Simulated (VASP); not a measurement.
Wanted: the native input for a VASP 6.6.1 run.

```yaml
Task: single point
Functional: PBE
Potentials_or_basis: VASP PAW PBE potentials, release 64 (Ir, P)
Cutoff: 520 eV
k_mesh: 12 × 12 × 12
Occupations: gaussian, width 0.05 eV
Spin: no spin polarisation
Dipole_correction: no
Further_INCAR_settings: ALGO = Normal; EDIFF = 1e-06; NBANDS = 14
```

The structure of PIr lies in POSCAR:

```
PIr
1.0
    0.0000000000      2.6258420330      2.6258420330
    2.6258420330      0.0000000000      2.6258420330
    2.6258420330      2.6258420330      0.0000000000
Ir P
1 1
Direct
    0.0000000000      0.0000000000      0.0000000000
    0.2538083022      0.2538083022      0.2461916978
```

This cell differs from its parent crystal: atom 2 (P) moved 0.02 Å along z.

The input as run:

INCAR

```
ALGO = Normal
EDIFF = 1E-6
ENCUT = 520
GGA = PE
ISIF = 2
ISMEAR = 0
LASPH = T
LCHARG = F
LREAL = F
LWAVE = F
NBANDS = 14
NELM = 60
PREC = Accurate
SIGMA = 0.05
```

KPOINTS

```
k-points
0
Gamma
  12 12 12
```

Potentials or basis: VASP PAW PBE potentials, release 64 (Ir, P).

Run with:

```console
$ cat potpaw_PBE.64/Ir/POTCAR potpaw_PBE.64/P/POTCAR > POTCAR
$ mpirun -np 1 vasp_std > vasp.out
```

Results of the run:

```
Pressure               : 0.4 GPa
Largest force          : 0.308 eV/Å
Band gap on the k mesh : zero (band 7 reaches 10.48 eV, above the bottom of band 8 at 6.28 eV)
```

Caveat: the cell differs from its parent crystal (atom 2 (P) moved 0.02 Å along z); spin-orbit coupling is left out, which moves the levels of the heavy elements.

Run time: 2.5 min on 1 thread of AMD EPYC 7R13, on a shared host, peak memory 0.25 GiB.
